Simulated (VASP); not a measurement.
# SiC18F2 in VASP: a series of runs

Runs on SiC18F2. Level: PBEsol. Tasks: single point.

Everything below comes from runs of VASP 6.6.1. Logs are shortened: lines on timing, memory, paths and dates and some standing lists are left out, and cuts for length are marked.

## (1) The cell of the first run

The cell holds a slab with vacuum, 21 atoms: a = 7.398 Å, b = 7.398 Å, c = 11.000 Å, α = 90.00°, β = 90.00°, γ = 120.00°.

## (2) Single point, PBEsol

INCAR

```
SYSTEM = SiC18F2
PREC = Accurate
ENCUT = 520
EDIFF = 1E-6
ISMEAR = 0
SIGMA = 0.05
LREAL = .FALSE.
LASPH = .TRUE.
NELM = 120
ALGO = Normal
ISIF = 2
LWAVE = .FALSE.
LCHARG = .FALSE.
GGA = PS
NBANDS = 61
GGA_COMPAT = .FALSE.
NELMDL = -8
```

KPOINTS

```
Automatic mesh
0
G
  2 2 1
  0 0 0
```

POSCAR

```
SiC18F2
1.0
    7.3980000000      0.0000000000      0.0000000000
   -3.6990000000      6.4068560000      0.0000000000
    0.0000000000      0.0000000000     11.0000000000
C Si F
18 1 2
Direct
   -0.0019262550     -0.0049365867      0.0769579091
    0.2220143453      0.1071289881      0.0780079091
   -0.0015367972      0.3305246754      0.0768582727
    0.2219740437      0.4423322453      0.0767892727
    0.0004501379      0.6637453690      0.0766884545
    0.2200513705      0.7733841685      0.0767180000
    0.3320849812     -0.0029376343      0.0773827273
    0.5555199872      0.1089445432      0.0766463636
    0.3339266200      0.3307826803      0.0769340000
    0.5533807557      0.4402838147      0.0765337273
    0.3318140762      0.6618736241      0.0766189091
    0.5553010689      0.7736510700      0.0765915455
    0.6670392964     -0.0029708799      0.0766084545
    0.8865957119      0.1068716075      0.0767681818
    0.6651284520      0.3285199480      0.0765498182
    0.8886887078      0.4402973939      0.0766720000
    0.6650991611      0.6638482276      0.0764827273
    0.8885607837      0.7755849359      0.0766463636
    0.2467165489      0.0538610513      0.3585687273
    0.2891835549     -0.1393138850      0.3740222727
    0.4834836808      0.2480189971      0.3633634545
```

Potentials or basis: VASP PAW PBE potentials, release 64 (C, Si, F).

Run with:

```
> cat potpaw_PBE.64/C/POTCAR potpaw_PBE.64/Si/POTCAR potpaw_PBE.64/F/POTCAR > POTCAR
> mpirun -np 1 vasp_std > vasp.out
```

OUTCAR:

```text
SYSTEM = SiC18F2
   PREC = Accurate
   ENCUT = 520
   EDIFF = 1E-6
   ISMEAR = 0
   LREAL = .FALSE.
   LASPH = .TRUE.
   NELM = 120
   ISIF = 2
   GGA = PS
   NELMDL = -8

 ion  position               nearest neighbor table
   1  0.998  0.995  0.077-  18 1.41  14 1.43   2 1.43
   2  0.222  0.107  0.078-   7 1.41   9 1.43   1 1.43
   3  0.998  0.331  0.077-  16 1.41   4 1.43  14 1.43
   4  0.222  0.442  0.077-  11 1.41   9 1.43   3 1.43
   5  0.000  0.664  0.077-   6 1.41  16 1.43  18 1.43
   6  0.220  0.773  0.077-   5 1.41  11 1.43   7 1.43
[... 10 lines left out ...]
  17  0.665  0.664  0.076-  12 1.41  18 1.43  10 1.43
  18  0.889  0.776  0.077-   1 1.41  17 1.43   5 1.43
  19  0.247  0.054  0.359-  21 1.62  20 1.62
  20  0.289  0.861  0.374-  19 1.62
  21  0.483  0.248  0.363-  19 1.62

  LATTYP: Found a hexagonal cell.
 ALAT       =     7.3980000000
 C/A-ratio  =     1.4868883482

  Lattice vectors:

 A1 = (   7.3980000000,   0.0000000000,   0.0000000000)
 A2 = (  -3.6990000000,   6.4068560000,   0.0000000000)
 A3 = (   0.0000000000,   0.0000000000,  11.0000000000)

Analysis of symmetry for initial positions (statically):
=====================================================================
 Subroutine PRICEL returns:
 Original cell was already a primitive cell.

 Routine SETGRP: Setting up the symmetry group for a
 hexagonal supercell.

 Subroutine GETGRP returns: Found  1 space group operations
 (whereof  1 operations were pure point group operations)
 out of a pool of 24 trial point group operations.

The static configuration has the point symmetry C_1 .

Analysis of symmetry for dynamics (positions and initial velocities):
=====================================================================
 Subroutine PRICEL returns:
 Original cell was already a primitive cell.

 Routine SETGRP: Setting up the symmetry group for a
 hexagonal supercell.

 Subroutine GETGRP returns: Found  1 space group operations
 (whereof  1 operations were pure point group operations)
 out of a pool of 24 trial point group operations.

The dynamic configuration has the point symmetry C_1 .

 Subroutine INISYM returns: Found  1 space group operations
 (whereof  1 operations are pure point group operations),
 and found     1 'primitive' translations

----------------------------------------------------------------------------------------

                                     Primitive cell

  volume of cell :     521.3771

  direct lattice vectors                    reciprocal lattice vectors
     7.398000000  0.000000000  0.000000000     0.135171668  0.078041398  0.000000000
    -3.699000000  6.406856000  0.000000000     0.000000000  0.156082796  0.000000000
     0.000000000  0.000000000 11.000000000     0.000000000  0.000000000  0.090909091

  length of vectors
     7.398000000  7.398000054 11.000000000     0.156082797  0.156082796  0.090909091

  position of ions in fractional coordinates (direct lattice)
     0.998073745  0.995063413  0.076957909
     0.222014345  0.107128988  0.078007909
     0.998463203  0.330524675  0.076858273
     0.221974044  0.442332245  0.076789273
     0.000450138  0.663745369  0.076688455
     0.220051371  0.773384169  0.076718000
[... 13 lines left out ...]
     0.289183555  0.860686115  0.374022273
     0.483483681  0.248018997  0.363363455

  ion indices of the primitive-cell ions
   primitive index   ion index
                 1           1
                 2           2
                 3           3
                 4           4
                 5           5
                 6           6
[... 13 lines left out ...]
                20          20
                21          21

----------------------------------------------------------------------------------------

 KPOINTS: Automatic mesh

Automatic generation of k-mesh.
 Grid dimensions read from file:
 generate k-points for:    2    2    1

 Generating k-lattice:

  Cartesian coordinates                     Fractional coordinates (reciprocal lattice)
     0.067585834  0.039020699  0.000000000     0.500000000 -0.000000000  0.000000000
     0.000000000  0.078041398  0.000000000     0.000000000  0.500000000  0.000000000
     0.000000000  0.000000000  0.090909091     0.000000000  0.000000000  1.000000000

  Length of vectors
     0.078041399  0.078041398  0.090909091

  Shift w.r.t. Gamma in fractional coordinates (k-lattice)
     0.000000000  0.000000000  0.000000000

 Subroutine IBZKPT returns following result:
 ===========================================

 Found      4 irreducible k-points:

 Following reciprocal coordinates:
            Coordinates               Weight
  0.000000  0.000000  0.000000      1.000000
  0.500000 -0.000000  0.000000      1.000000
  0.000000  0.500000  0.000000      1.000000
  0.500000  0.500000  0.000000      1.000000
   k-points           NKPTS =      4   k-points in BZ     NKDIM =      4   number of bands    NBANDS=     61
   number of dos      NEDOS =    301   number of ions     NIONS =     21
   total plane-waves  NPLWV = 263424
   dimension x,y,z NGX =    56 NGY =   56 NGZ =   84
   dimension x,y,z NGXF=   112 NGYF=  112 NGZF=  168
   ions per type =              18   1   2
   NGX,Y,Z   is equivalent  to a cutoff of  12.58, 12.58, 12.70 a.u.
   NGXF,Y,Z  is equivalent  to a cutoff of  25.17, 25.17, 25.39 a.u.
 SYSTEM =  SiC18F2
   PREC   = accura    normal or accurate (medium, high low for compatibility)
   ISTART =      0    job   : 0-new  1-cont  2-samecut
   ICHARG =      2    charge: 1-file 2-atom 10-const
   ISPIN  =      1    spin polarized calculation?
   LNONCOLLINEAR =      F non collinear calculations
   LSORBIT =      F    spin-orbit coupling
   LASPH  =      T    aspherical Exc in radial PAW
   ENCUT  =  520.0 eV  38.22 Ry    6.18 a.u.  13.76 13.76 20.45*2*pi/ulx,y,z
   NELM   =    120;   NELMIN=  2; NELMDL= -8     # of ELM steps
   EDIFF  = 0.1E-05   stopping-criterion for ELM
   LREAL  =      F    real-space projection
   EDIFFG = 0.1E-04   stopping-criterion for IOM
   NSW    =      0    number of steps for IOM
[... 5 lines left out ...]
   TEBEG  =    0.0;   TEEND  =   0.0 temperature during run
   PSTRESS=    0.0 pullay stress
   NELECT =      90.0000    total number of electrons
   NUPDOWN=      -1.0000    fix difference up-down
   EMIN   =  10.00;   EMAX   =-10.00  energy-range for DOS
   EFERMI =   0.00;   METHOD = LEGACY
   ISMEAR =     0;   SIGMA  =   0.05  broadening in eV -4-tet -1-fermi 0-gaus
   EFERMI_NEDOS =   21; number of points for ismear=-14 and -15
   IALGO  =     38    algorithm
   IMIX   =      4    mixing-type and parameters
     AMIX     =   0.40;   BMIX     =  1.00
     AMIX_MAG =   1.60;   BMIX_MAG =  1.00
  volume/ion in A,a.u.               =      24.83       167.54
  Fermi-wavevector in a.u.,A,eV,Ry     =   0.911531  1.722545 11.304940  0.830890
  Thomas-Fermi vector in A             =   2.035822
   LORBIT       =      0    0 simple, 1 ext, 2 COOP (PROOUT), +10 PAW based schemes
   GGA     = PS    functional components
   LHFCALC =     F    Hartree Fock is set to
   AEXX    =    0.0000 exact exchange contribution
   IVDW    =     0    specifies the selected vdW correction
   LEPSILON=     F    determine dielectric tensor
   LRPA    =     F    only Hartree local field effects (RPA)
 non-spin polarized calculation
 Gauss-broadening in eV      SIGMA  =   0.05
  energy-cutoff  :      520.00
  volume of cell :      521.38
 maximum number of plane-waves:     14099
 NGX is ok and might be reduce to    56
   NGX = 27   NGY = 27   NGZ = 41

 number of electron      89.9999995 magnetization

 Free energy of the ion-electron system (eV)
  ---------------------------------------------------
  ext. energy  EPLUGINS =         0.00000000
  ---------------------------------------------------
  free energy    TOTEN  =      -188.87236279 eV

  energy without entropy =     -188.87168933  energy(sigma->0) =     -188.87202606

 E-fermi :  -1.1870     XC(G=0):  -4.9209

 val. band max:       -1.2742921770   @ k =   0.0000   0.0000   0.0000
 cond. band min:      -1.0991765927   @ k =   0.0000   0.0000   0.0000
 fundamental gap:      0.1751155843
 Fermi energy:        -1.1869557588

 k-point     1 :       0.0000    0.0000    0.0000
  band No.  band energies     occupation
      1     -26.5414      2.00000
      2     -25.9859      2.00000
      3     -20.6703      2.00000
      4     -18.1568      2.00000
      5     -18.1255      2.00000
      6     -18.1126      2.00000
[... 49 lines left out ...]
     56       3.8268      0.00000
     57       3.9875      0.00000

 k-point     2 :       0.5000   -0.0000    0.0000
  band No.  band energies     occupation
      1     -26.5413      2.00000
      2     -25.9859      2.00000
      3     -20.0315      2.00000
      4     -20.0001      2.00000
      5     -18.7659      2.00000
      6     -18.6768      2.00000
[... 49 lines left out ...]
     56       4.6863      0.00000
     57       4.9416      0.00000

 k-point     3 :       0.0000    0.5000    0.0000
  band No.  band energies     occupation
      1     -26.5413      2.00000
      2     -25.9858      2.00000
      3     -20.0315      2.00000
      4     -20.0001      2.00000
      5     -18.7663      2.00000
      6     -18.6764      2.00000
[... 49 lines left out ...]
     56       4.7418      0.00000
     57       4.9564      0.00000

 k-point     4 :       0.5000    0.5000    0.0000
  band No.  band energies     occupation
      1     -26.5413      2.00000
      2     -25.9859      2.00000
      3     -20.0299      2.00000
      4     -20.0020      2.00000
      5     -18.7576      2.00000
      6     -18.6856      2.00000
[... 49 lines left out ...]
     56       4.6983      0.00000
     57       4.9319      0.00000
 [bands above 57 left out]

------------------------ aborting loop because EDIFF is reached ----------------------------------------

  FORCE on cell =-STRESS in cart. coord.  units (eV):
  Direction    XX          YY          ZZ          XY          YZ          ZX
  --------------------------------------------------------------------------------------
  -------------------------------------------------------------------------------------
  Total       -1.7035080     -1.7190737     -0.1862684     -0.0539284     -0.0136708      0.0384351
  in kB       -5.2348325     -5.2826653     -0.5723976     -0.1657204     -0.0420101      0.1181100
  external PRESSURE =      -3.6966318 kB  Pullay stress =       0.0000000 kB

 VOLUME and BASIS-vectors are now :
 -----------------------------------------------------------------------------
  energy-cutoff  :      520.00
  volume of cell :      521.38
      direct lattice vectors                 reciprocal lattice vectors
     7.398000000  0.000000000  0.000000000     0.135171668  0.078041398  0.000000000
    -3.699000000  6.406856000  0.000000000     0.000000000  0.156082796  0.000000000
     0.000000000  0.000000000 11.000000000     0.000000000  0.000000000  0.090909091

 POSITION                                       TOTAL-FORCE (eV/Angst)
 -----------------------------------------------------------------------------------
      3.70301      6.37523      0.84654        -0.015601      0.005203     -0.013013
      1.24619      0.68636      0.85809        -0.014944      0.021045     -0.014133
      6.16402      2.11762      0.84544         0.027269      0.008260     -0.001352
      0.00598      2.83396      0.84468        -0.029876     -0.012560      0.004197
     -2.45186      4.25252      0.84357         0.009404     -0.017281      0.004727
     -1.23281      4.95496      0.84390        -0.014306     -0.028092      0.001359
[... 13 lines left out ...]
     -1.04430      5.51429      4.11424         0.137226     -0.155216      0.014735
      2.65939      1.58902      3.99700         0.141162      0.165378      0.000428
 -----------------------------------------------------------------------------------
    total drift:                                0.000338      0.000089     -0.001285

  FREE ENERGIE OF THE ION-ELECTRON SYSTEM (eV)
  ---------------------------------------------------
  free  energy   TOTEN  =      -188.8723627886 eV

  energy  without entropy=     -188.8716893336  energy(sigma->0) =     -188.87202606
```

It took 8.2 min on 1 thread of Intel Xeon 8259CL, shared host; peak memory 0.62 GiB.

Results:

```yaml
Free_energy: -188.8724 eV
Largest_force: 0.276 eV/Å
Band_gap_on_the_k_mesh: 0.18 eV
```

Forces in eV/Å, atoms in the order of the input:
```
C   -0.016  0.005 -0.013
C   -0.015  0.021 -0.014
C    0.027  0.008 -0.001
C   -0.030 -0.013  0.004
C    0.009 -0.017  0.005
C   -0.014 -0.028  0.001
C    0.011  0.009 -0.004
C   -0.016  0.019  0.006
C   -0.004 -0.020  0.000
C    0.021  0.000  0.002
C   -0.008 -0.008  0.003
C    0.019  0.014  0.000
C    0.021 -0.020  0.005
C    0.010  0.001 -0.001
C   -0.006  0.004  0.006
C   -0.011  0.024 -0.002
C    0.018  0.011 -0.001
C   -0.020 -0.013  0.000
Si  -0.275 -0.009 -0.011
F    0.137 -0.155  0.015
F    0.141  0.165  0.000
```

Levels at points of the mesh, in eV from the valence-band top:
```
           k point  band 41  band 42  band 43  band 44  band 45  band 46  band 47  band 48  band 49  band 50
(0.00, 0.00, 0.00)    -2.92    -2.92    -2.14    -0.07     0.00     0.18     0.21     2.11     3.70     4.30
(0.50, 0.00, 0.00)    -2.61    -2.54    -2.53    -2.28    -2.02     1.69     2.05     2.55     2.62     2.63
(0.00, 0.50, 0.00)    -2.60    -2.56    -2.53    -2.30    -1.99     1.72     1.97     2.56     2.60     2.64
(0.50, 0.50, 0.00)    -2.60    -2.57    -2.56    -2.29    -2.00     1.61     2.15     2.54     2.59     2.65
```

Caveat: the k points lie up to 0.49 Å⁻¹ apart; there is no dipole correction, which matters where the two faces differ; semilocal functionals underestimate gaps, and a narrow one can read as zero; the PAW data sets were made with another functional, which shifts forces and pressure a little.

## (3) Single point, PBEsol

INCAR

```
ALGO = Normal ; EDIFF = 1E-6
ENCUT = 520 ; GGA = PS
GGA_COMPAT = F ; ISIF = 2
ISMEAR = 0 ; LASPH = T
LCHARG = T ; LELF = T
LREAL = F ; LVHAR = T
LWAVE = F ; NBANDS = 61
NELM = 120 ; NELMDL = -8
PREC = Accurate ; SIGMA = 0.05
```

KPOINTS

```
k-points
0
Gamma
  2 2 1
```

POSCAR

```
SiC18F2
1.0
    7.3980000000      0.0000000000      0.0000000000
   -3.6990000000      6.4068560000      0.0000000000
    0.0000000000      0.0000000000     11.0000000000
C Si F
18 1 2
Direct
   -0.0022108967     -0.0028183871      0.0756687273
    0.2201047472      0.1084865962      0.0765370000
   -0.0032421687      0.3315813560      0.0762955455
    0.2213982159      0.4439859426      0.0762431818
   -0.0008376063      0.6661623111      0.0766090000
    0.2190303736      0.7758755621      0.0765496364
    0.3303362624     -0.0017370454      0.0771328182
    0.5550583470      0.1107914709      0.0764968182
    0.3327033373      0.3331439008      0.0760070909
    0.5525199758      0.4428655802      0.0762031818
    0.3314421771      0.6638121725      0.0764524545
    0.5534760154      0.7747836068      0.0763941818
    0.6658922694     -0.0005306815      0.0763921818
    0.8857410063      0.1095571681      0.0759620909
    0.6647918031      0.3306033412      0.0763618182
    0.8867857850      0.4415145276      0.0765046364
    0.6634250697      0.6648441919      0.0762308182
    0.8880259219      0.7772629820      0.0761477273
    0.2481912890      0.0059873361      0.3532068182
    0.3537562497     -0.1371541673      0.3753565455
    0.4535232866      0.2357099957      0.3616340000
```

Potentials or basis: VASP PAW PBE potentials, release 64 (C, Si, F).

Run with:

```
> cat potpaw_PBE.64/C/POTCAR potpaw_PBE.64/Si/POTCAR potpaw_PBE.64/F/POTCAR > POTCAR
> mpirun -np 1 vasp_std > vasp.out
```

Run time: 8.9 min. Hardware: 1 thread of Intel Xeon 8259CL, shared host; peak memory 0.59 GiB.

The run converged. Its results:

* Free energy: -188.8809 eV
* Largest force: 0.251 eV/Å
* Band gap on the k mesh: 0.19 eV

Forces on the atoms (eV/Å):
```
C    0.002  0.027  0.025
C   -0.041  0.027 -0.025
C    0.022  0.016 -0.003
C   -0.013 -0.035 -0.004
C   -0.019 -0.029 -0.011
C    0.035 -0.002  0.028
C    0.029  0.002  0.008
C    0.013 -0.044 -0.001
C   -0.027 -0.025  0.011
C    0.007  0.011 -0.001
C   -0.011  0.023 -0.011
C   -0.004  0.038 -0.002
C   -0.026 -0.021 -0.007
C    0.021 -0.007 -0.001
C   -0.007  0.021  0.002
C    0.007  0.017 -0.004
C    0.023  0.010 -0.002
C   -0.028 -0.008 -0.001
Si  -0.239 -0.072 -0.030
F    0.190 -0.137  0.024
F    0.067  0.188  0.005
```

Levels at points of the mesh, in eV from the valence-band top:
| k point | band 42 | band 43 | band 44 | band 45 | band 46 | band 47 | band 48 | band 49 |
| --- | --- | --- | --- | --- | --- | --- | --- | --- |
| (0.00, 0.00, 0.00) | -2.90 | -2.07 | -0.05 | 0.00 | 0.19 | 0.22 | 2.17 | 3.74 |
| (0.50, 0.00, 0.00) | -2.55 | -2.51 | -2.27 | -1.97 | 1.72 | 2.05 | 2.56 | 2.61 |
| (0.00, 0.50, 0.00) | -2.55 | -2.51 | -2.28 | -1.96 | 1.70 | 2.08 | 2.56 | 2.62 |
| (0.50, 0.50, 0.00) | -2.56 | -2.54 | -2.26 | -1.98 | 1.63 | 2.24 | 2.53 | 2.60 |

Caveat: the k points lie up to 0.49 Å⁻¹ apart; there is no dipole correction, which matters where the two faces differ; semilocal functionals underestimate gaps, and a narrow one can read as zero; the PAW data sets were made with another functional, which shifts forces and pressure a little.
